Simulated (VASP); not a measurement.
# CuO (CsCl type) (Pm-3m) in VASP: single point with r2SCAN

Aim: the single point of CuO (CsCl type) with r2SCAN.

All numbers are computed with VASP 6.6.1; they aren't measurements. Logs are shortened: lines on timing, memory, paths and dates and some standing lists are left out, and cuts for length are marked.

**1. The cell of the first run**

It takes space group Pm-3m (No. 221, cubic). The conventional cell has a = 2.637 Å, b = 2.637 Å, c = 2.637 Å, α = 90.00°, β = 90.00°, γ = 90.00°. Within 3.0 Å of Cu (site symmetry m-3m) lie 8 O at 2.28 Å and 6 Cu at 2.64 Å. O (site symmetry m-3m) has 8 Cu at 2.28 Å and 6 O at 2.64 Å within 3.0 Å.

**2. Single point, r2SCAN**

POSCAR reads:

```
CuO
1.0
    2.6368332336      0.0000000000      0.0000000000
    0.0000000000      2.6368332336      0.0000000000
    0.0000000000      0.0000000000      2.6368332336
Cu O
1 1
Direct
    0.0000000000      0.0000000000      0.0000000000
    0.5000000000      0.5000000000      0.5000000000
```

INCAR.step1 reads:

```
SYSTEM = CuO
  PREC = Accurate
  ENCUT = 660
  ISMEAR = -1
  SIGMA = 0.08
  LREAL = .False.
  LASPH = .True.
  NELM = 120
  NBANDS = 16
  GGA = PE
  ALGO = Normal
  EDIFF = 1E-5
  LWAVE = .True.
  LCHARG = .False.
  GGA_COMPAT = .False.
```

INCAR.step2 reads:

```
SYSTEM = CuO
  PREC = Accurate
  ENCUT = 660
  EDIFF = 1E-6
  ISMEAR = -1
  SIGMA = 0.08
  LREAL = .False.
  LASPH = .True.
  NELM = 120
  ALGO = Normal
  ISIF = 2
  LWAVE = .False.
  LCHARG = .True.
  METAGGA = R2SCAN
  LMIXTAU = .True.
  LELF = .True.
  LVHAR = .True.
  NBANDS = 16
  ISTART = 1
  GGA_COMPAT = .False.
```

KPOINTS reads:

```
regular mesh
0
Gamma
  12 12 12
  0 0 0
```

Potentials or basis: VASP PAW PBE potentials, release 64 (Cu, O).

On the command line:

```
cat potpaw_PBE.64/Cu/POTCAR potpaw_PBE.64/O/POTCAR > POTCAR
cp INCAR.step1 INCAR
mpirun -np 1 vasp_std > vasp.out
cp INCAR.step2 INCAR
mpirun -np 1 vasp_std > vasp.out
```

OUTCAR:

```text
SYSTEM = CuO
   PREC = Accurate
   ENCUT = 660
   EDIFF = 1E-6
   ISMEAR = -1
   LREAL = .False.
   LASPH = .True.
   NELM = 120
   ISIF = 2
   METAGGA = R2SCAN
   ISTART = 1

 ion  position               nearest neighbor table
   1  0.000  0.000  0.000-   2 2.28   2 2.28   2 2.28   2 2.28   2 2.28   2 2.28   2 2.28   2 2.28

   2  0.500  0.500  0.500-   1 2.28   1 2.28   1 2.28   1 2.28   1 2.28   1 2.28   1 2.28   1 2.28

  LATTYP: Found a simple cubic cell.
 ALAT       =     2.6368332336

  Lattice vectors:

 A1 = (   2.6368332336,   0.0000000000,   0.0000000000)
 A2 = (   0.0000000000,   2.6368332336,   0.0000000000)
 A3 = (   0.0000000000,   0.0000000000,   2.6368332336)

Analysis of symmetry for initial positions (statically):
=====================================================================
 Subroutine PRICEL returns:
 Original cell was already a primitive cell.

 Routine SETGRP: Setting up the symmetry group for a
 simple cubic supercell.

 Subroutine GETGRP returns: Found 48 space group operations
 (whereof 48 operations were pure point group operations)
 out of a pool of 48 trial point group operations.

The static configuration has the point symmetry O_h .

Analysis of symmetry for dynamics (positions and initial velocities):
=====================================================================
 Subroutine PRICEL returns:
 Original cell was already a primitive cell.

 Routine SETGRP: Setting up the symmetry group for a
 simple cubic supercell.

 Subroutine GETGRP returns: Found 48 space group operations
 (whereof 48 operations were pure point group operations)
 out of a pool of 48 trial point group operations.

The dynamic configuration has the point symmetry O_h .

 Subroutine INISYM returns: Found 48 space group operations
 (whereof 48 operations are pure point group operations),
 and found     1 'primitive' translations

----------------------------------------------------------------------------------------

                                     Primitive cell

  volume of cell :      18.3336

  direct lattice vectors                    reciprocal lattice vectors
     2.636833234  0.000000000  0.000000000     0.379242793  0.000000000  0.000000000
     0.000000000  2.636833234  0.000000000     0.000000000  0.379242793  0.000000000
     0.000000000  0.000000000  2.636833234     0.000000000  0.000000000  0.379242793

  length of vectors
     2.636833234  2.636833234  2.636833234     0.379242793  0.379242793  0.379242793

  position of ions in fractional coordinates (direct lattice)
     0.000000000  0.000000000  0.000000000
     0.500000000  0.500000000  0.500000000

  ion indices of the primitive-cell ions
   primitive index   ion index
                 1           1
                 2           2

----------------------------------------------------------------------------------------

 KPOINTS: regular mesh

Automatic generation of k-mesh.
 Grid dimensions read from file:
 generate k-points for:   12   12   12

 Generating k-lattice:

  Cartesian coordinates                     Fractional coordinates (reciprocal lattice)
     0.031603566  0.000000000  0.000000000     0.083333333  0.000000000  0.000000000
     0.000000000  0.031603566  0.000000000     0.000000000  0.083333333  0.000000000
     0.000000000  0.000000000  0.031603566     0.000000000  0.000000000  0.083333333

  Length of vectors
     0.031603566  0.031603566  0.031603566

  Shift w.r.t. Gamma in fractional coordinates (k-lattice)
     0.000000000  0.000000000  0.000000000

 Subroutine IBZKPT returns following result:
 ===========================================

 Found     84 irreducible k-points:

 Following reciprocal coordinates:
            Coordinates               Weight
  0.000000  0.000000  0.000000      1.000000
  0.083333  0.000000  0.000000      6.000000
  0.166667  0.000000  0.000000      6.000000
  0.250000  0.000000  0.000000      6.000000
  0.333333  0.000000  0.000000      6.000000
  0.416667  0.000000  0.000000      6.000000
[... 16 lines left out ...]
  0.333333  0.333333  0.000000     12.000000
  0.416667  0.333333  0.000000     24.000000
 [... further k-points ...]
   k-points           NKPTS =     84   k-points in BZ     NKDIM =     84   number of bands    NBANDS=     16
   number of dos      NEDOS =    301   number of ions     NIONS =      2
   total plane-waves  NPLWV =  13824
   dimension x,y,z NGX =    24 NGY =   24 NGZ =   24
   dimension x,y,z NGXF=    48 NGYF=   48 NGZF=   48
   ions per type =               1   1
   NGX,Y,Z   is equivalent  to a cutoff of  15.13, 15.13, 15.13 a.u.
   NGXF,Y,Z  is equivalent  to a cutoff of  30.26, 30.26, 30.26 a.u.
 SYSTEM =  CuO
   PREC   = accura    normal or accurate (medium, high low for compatibility)
   ISTART =      1    job   : 0-new  1-cont  2-samecut
   ICHARG =      0    charge: 1-file 2-atom 10-const
   ISPIN  =      1    spin polarized calculation?
   LNONCOLLINEAR =      F non collinear calculations
   LSORBIT =      F    spin-orbit coupling
   LASPH  =      T    aspherical Exc in radial PAW
   ENCUT  =  660.0 eV  48.51 Ry    6.96 a.u.   5.52  5.52  5.52*2*pi/ulx,y,z
   NELM   =    120;   NELMIN=  2; NELMDL=  0     # of ELM steps
   EDIFF  = 0.1E-05   stopping-criterion for ELM
   LREAL  =      F    real-space projection
   EDIFFG = 0.1E-04   stopping-criterion for IOM
   NSW    =      0    number of steps for IOM
   IBRION =     -1    ionic relax: 0-MD 1-quasi-New 2-CG
   NFREE  =      0    steps in history (QN), initial steepest desc. (CG)
   ISIF   =      2    stress and relaxation
   ISYM   =      2    0-nonsym 1-usesym 2-fastsym
   POTIM  = 0.5000    time-step for ionic-motion
   TEBEG  =    0.0;   TEEND  =   0.0 temperature during run
   PSTRESS=    0.0 pullay stress
   NELECT =      17.0000    total number of electrons
   NUPDOWN=      -1.0000    fix difference up-down
   EMIN   =  10.00;   EMAX   =-10.00  energy-range for DOS
   EFERMI =   0.00;   METHOD = LEGACY
   ISMEAR =    -1;   SIGMA  =   0.08  broadening in eV -4-tet -1-fermi 0-gaus
   EFERMI_NEDOS =   21; number of points for ismear=-14 and -15
   IALGO  =     38    algorithm
   IMIX   =      4    mixing-type and parameters
     AMIX     =   0.40;   BMIX     =  1.00
     AMIX_MAG =   1.60;   BMIX_MAG =  1.00
  volume/ion in A,a.u.               =       9.17        61.86
  Fermi-wavevector in a.u.,A,eV,Ry     =   1.596400  3.016759 34.674366  2.548494
  Thomas-Fermi vector in A             =   2.694169
   LORBIT       =      0    0 simple, 1 ext, 2 COOP (PROOUT), +10 PAW based schemes
   METAGGA = R2SCAN    functional components
   LHFCALC =     F    Hartree Fock is set to
   AEXX    =    0.0000 exact exchange contribution
   IVDW    =     0    specifies the selected vdW correction
   LEPSILON=     F    determine dielectric tensor
   LRPA    =     F    only Hartree local field effects (RPA)
 non-spin polarized calculation
  energy-cutoff  :      660.00
  volume of cell :       18.33
 maximum number of plane-waves:       739
 NGX is ok and might be reduce to    24

 number of electron      17.0000017 magnetization

 Free energy of the ion-electron system (eV)
  ---------------------------------------------------
  ext. energy  EPLUGINS =         0.00000000
  ---------------------------------------------------
  free energy    TOTEN  =       -16.94952946 eV

  energy without entropy =      -16.88846101  energy(sigma->0) =      -16.91899524

 E-fermi :   6.0181     XC(G=0): -13.4633

 val. band max:        6.0018662977   @ k =   0.3333   0.1667   0.1667
 cond. band min:       6.0239201176   @ k =   0.5000   0.5000   0.2500
 fundamental gap:      0.0220538199
 Fermi energy:         6.0180589176

 k-point     1 :       0.0000    0.0000    0.0000
  band No.  band energies     occupation
      1     -14.2193      2.00000
      2       2.7578      2.00000
      3       2.7578      2.00000
      4       4.1456      2.00000
      5       4.1456      2.00000
      6       4.1456      2.00000
[... 8 lines left out ...]
     15      26.8026      0.00000
     16      40.1409      0.00000

 k-point     2 :       0.0833    0.0000    0.0000
  band No.  band energies     occupation
      1     -14.1531      2.00000
      2       2.5498      2.00000
      3       2.7736      2.00000
      4       3.8108      2.00000
      5       3.8108      2.00000
      6       3.8315      2.00000
[... 8 lines left out ...]
     15      27.3674      0.00000
     16      37.8901      0.00000

 k-point     3 :       0.1667    0.0000    0.0000
  band No.  band energies     occupation
      1     -13.9657      2.00000
      2       1.6437      2.00000
      3       2.8171      2.00000
      4       3.4165      2.00000
      5       3.4165      2.00000
      6       3.7601      2.00000
[... 8 lines left out ...]
     15      28.7975      0.00000
     16      35.1742      0.00000

 k-point     4 :       0.2500    0.0000    0.0000
  band No.  band energies     occupation
      1     -13.6922      2.00000
      2       0.4356      2.00000
      3       2.8770      2.00000
      4       3.0839      2.00000
      5       3.0839      2.00000
      6       4.0440      2.00000
[... 8 lines left out ...]
     15      30.8144      0.00000
     16      32.7882      0.00000

 k-point     5 :       0.3333    0.0000    0.0000
  band No.  band energies     occupation
      1     -13.3944      2.00000
      2      -0.6399      2.00000
      3       2.8329      2.00000
      4       2.8329      2.00000
      5       2.9375      2.00000
      6       4.4065      2.00000
[... 8 lines left out ...]
     15      30.8190      0.00000
     16      33.2273      0.00000

 k-point     6 :       0.4167    0.0000    0.0000
  band No.  band energies     occupation
      1     -13.1574      2.00000
      2      -1.3749      2.00000
      3       2.6770      2.00000
      4       2.6770      2.00000
      5       2.9823      2.00000
      6       4.4804      2.00000
[... 8 lines left out ...]
     15      29.3980      0.00000
     16      35.7543      0.00000

 k-point     7 :       0.5000    0.0000    0.0000
  band No.  band energies     occupation
      1     -13.0660      2.00000
      2      -1.6371      2.00000
      3       2.6241      2.00000
      4       2.6241      2.00000
      5       2.9988      2.00000
      6       4.4843      2.00000
[... 8 lines left out ...]
     15      28.8349      0.00000
     16      36.7485      0.00000

 k-point     8 :       0.0833    0.0833    0.0000
  band No.  band energies     occupation
      1     -14.0880      2.00000
      2       2.5656      2.00000
      3       2.5872      2.00000
      4       3.2971      2.00000
      5       3.6693      2.00000
      6       4.2219      2.00000
[... 8 lines left out ...]
     15      28.0222      0.00000
     16      36.2677      0.00000

 k-point     9 :       0.1667    0.0833    0.0000
  band No.  band energies     occupation
      1     -13.9039      2.00000
      2       1.6673      2.00000
      3       2.6223      2.00000
      4       3.1887      2.00000
      5       3.3845      2.00000
      6       4.0698      2.00000
[... 8 lines left out ...]
     15      29.3902      0.00000
     16      34.4675      0.00000
[... 172 lines left out ...]
 k-point    19 :       0.2500    0.2500    0.0000
  band No.  band energies     occupation
      1     -13.2455      2.00000
      2       0.5912      2.00000
      3       1.5901      2.00000
      4       3.1750      2.00000
      5       3.3000      2.00000
      6       4.2125      2.00000
[... 8 lines left out ...]
     15      31.9166      0.00000
     16      33.5788      0.00000

 k-point    20 :       0.3333    0.2500    0.0000
  band No.  band energies     occupation
      1     -12.9980      2.00000
      2       0.0468      2.00000
      3       1.5914      2.00000
      4       3.1710      2.00000
      5       3.3044      2.00000
      6       4.1921      2.00000
[... 8 lines left out ...]
     15      32.0174      0.00000
     16      33.2795      0.00000

 k-point    21 :       0.4167    0.2500    0.0000
  band No.  band energies     occupation
      1     -12.8042      2.00000
      2      -0.4881      2.00000
      3       1.7381      2.00000
      4       3.1447      2.00000
      5       3.2641      2.00000
      6       4.2175      2.00000
[... 8 lines left out ...]
     15      32.6661      0.00000
     16      33.3461      0.00000

 k-point    22 :       0.5000    0.2500    0.0000
  band No.  band energies     occupation
      1     -12.7302      2.00000
      2      -0.6915      2.00000
      3       1.8004      2.00000
      4       3.1307      2.00000
      5       3.2439      2.00000
      6       4.2346      2.00000
[... 8 lines left out ...]
     15      33.3730      0.00000
     16      33.4714      0.00000

 k-point    23 :       0.3333    0.3333    0.0000
  band No.  band energies     occupation
      1     -12.7809      2.00000
      2       0.2611      2.00000
      3       1.1243      2.00000
      4       3.3336      2.00000
      5       3.3422      2.00000
      6       4.1054      2.00000
[... 8 lines left out ...]
     15      32.4765      0.00000
     16      32.5515      0.00000

 k-point    24 :       0.4167    0.3333    0.0000
  band No.  band energies     occupation
      1     -12.6123      2.00000
      2       0.0535      2.00000
      3       1.1753      2.00000
      4       3.2922      2.00000
      5       3.4456      2.00000
      6       4.0969      2.00000
[... 8 lines left out ...]
     15      32.3938      0.00000
     16      33.3532      0.00000

 [... further k-points ...]

------------------------ aborting loop because EDIFF is reached ----------------------------------------

  FORCE on cell =-STRESS in cart. coord.  units (eV):
  Direction    XX          YY          ZZ          XY          YZ          ZX
  --------------------------------------------------------------------------------------
  -------------------------------------------------------------------------------------
  Total       -0.8528039     -0.8528039     -0.8528039     -0.0000000     -0.0000000     -0.0000000
  in kB      -74.5266788    -74.5266788    -74.5266788     -0.0000000     -0.0000000     -0.0000000
  external PRESSURE =     -74.5266788 kB  Pullay stress =       0.0000000 kB

 VOLUME and BASIS-vectors are now :
 -----------------------------------------------------------------------------
  energy-cutoff  :      660.00
  volume of cell :       18.33
      direct lattice vectors                 reciprocal lattice vectors
     2.636833234  0.000000000  0.000000000     0.379242793  0.000000000  0.000000000
     0.000000000  2.636833234  0.000000000     0.000000000  0.379242793  0.000000000
     0.000000000  0.000000000  2.636833234     0.000000000  0.000000000  0.379242793

 POSITION                                       TOTAL-FORCE (eV/Angst)
 -----------------------------------------------------------------------------------
      0.00000      0.00000      0.00000         0.000000      0.000000      0.000000
      1.31842      1.31842      1.31842         0.000000      0.000000      0.000000
 -----------------------------------------------------------------------------------
    total drift:                                0.000000      0.000000     -0.000000

  FREE ENERGIE OF THE ION-ELECTRON SYSTEM (eV)
  ---------------------------------------------------
  free  energy   TOTEN  =       -16.9495294590 eV

  energy  without entropy=      -16.8884610123  energy(sigma->0) =      -16.91899524
```

Wall time 86 s (1 thread of Intel Xeon 8481C, shared host); peak memory 0.17 GiB.

What came out:

```yaml
Free_energy: -16.9495 eV
Pressure: -7.5 GPa
Band_gap_on_the_k_mesh: zero (an odd number of electrons rules out a gap without spin polarisation)
```

Caveat: the cell stands under tension; the PAW data sets were made with another functional, which shifts forces and pressure a little; an odd number of electrons without spin polarisation forces a metal; a magnetic or distorted state may lie lower; semilocal functionals often make such compounds metallic where correlation or magnetic order opens a gap, which also shifts bond lengths.

The gap in the log of VASP goes by the Fermi energy; the results here count the filled bands.